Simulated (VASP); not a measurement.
Mg3Sb2: single point with PBEsol

Crystal: Mg3Sb2.

```xyz
5
Lattice="4.6719 0.0000 0.0000 -2.3359 4.0460 0.0000 0.0000 0.0000 7.3861" Properties=species:S:1:pos:R:3 pbc="T T T"
Sb    2.3359    1.3487    5.6503
Sb    0.0000    2.6973    1.7357
Mg    0.0000    0.0000    0.0000
Mg    2.3359    1.3487    2.7328
Mg    0.0000    2.6973    4.6532
```

This cell differs from its parent crystal: volume scaled by 1.06.

```yaml
Program: VASP 6.6.1
Task: single point
Functional: PBEsol
Potentials_or_basis: VASP PAW PBE potentials, release 64 (Sb, Mg)
Cutoff: 600 eV
k_mesh: 7 × 7 × 4
Occupations: fermi-dirac, width 0.05 eV
Spin: no spin polarisation
Dipole_correction: no
Further_INCAR_settings: ALGO = Normal; EDIFF = 1e-06; NBANDS = 16
```

```yaml
Pressure: -2.7 GPa
Largest_force: 0.285 eV/Å
Band_gap_on_the_k_mesh: 0.27 eV, indirect (least direct gap 0.81 eV)
```

Forces in eV/Å, atoms in the order of the input:
```
Sb   0.000  0.000  0.285
Sb   0.000  0.000 -0.285
Mg   0.000  0.000  0.000
Mg   0.000  0.000 -0.136
Mg   0.000  0.000  0.136
```

Stress tensor (GPa, compression positive):
```
-2.92  0.00  0.00
 0.00 -2.92  0.00
 0.00  0.00 -2.27
```

Levels at points of the mesh, in eV from the valence-band top:
| k point | band 5 | band 6 | band 7 | band 8 | band 9 | band 10 | band 11 | band 12 |
| --- | --- | --- | --- | --- | --- | --- | --- | --- |
| (0.00, 0.00, 0.00) | -0.97 | -0.29 | -0.29 | 0.00 | 0.81 | 1.18 | 3.09 | 3.09 |
| (0.00, 0.00, 0.50) | -0.72 | -0.72 | -0.55 | -0.55 | 1.71 | 1.73 | 2.79 | 2.79 |

It took 70 s on 1 thread of Intel(R) Xeon(R) Platinum 8175M CPU @ 2.50GHz (Skylake/Cascade Lake), on a shared host, peak memory 0.32 GiB.

Caveat: the PAW data sets were made with another functional, which shifts forces and pressure a little; spin-orbit coupling is left out, which moves the levels of the heavy elements. A k mesh can miss the band edges.
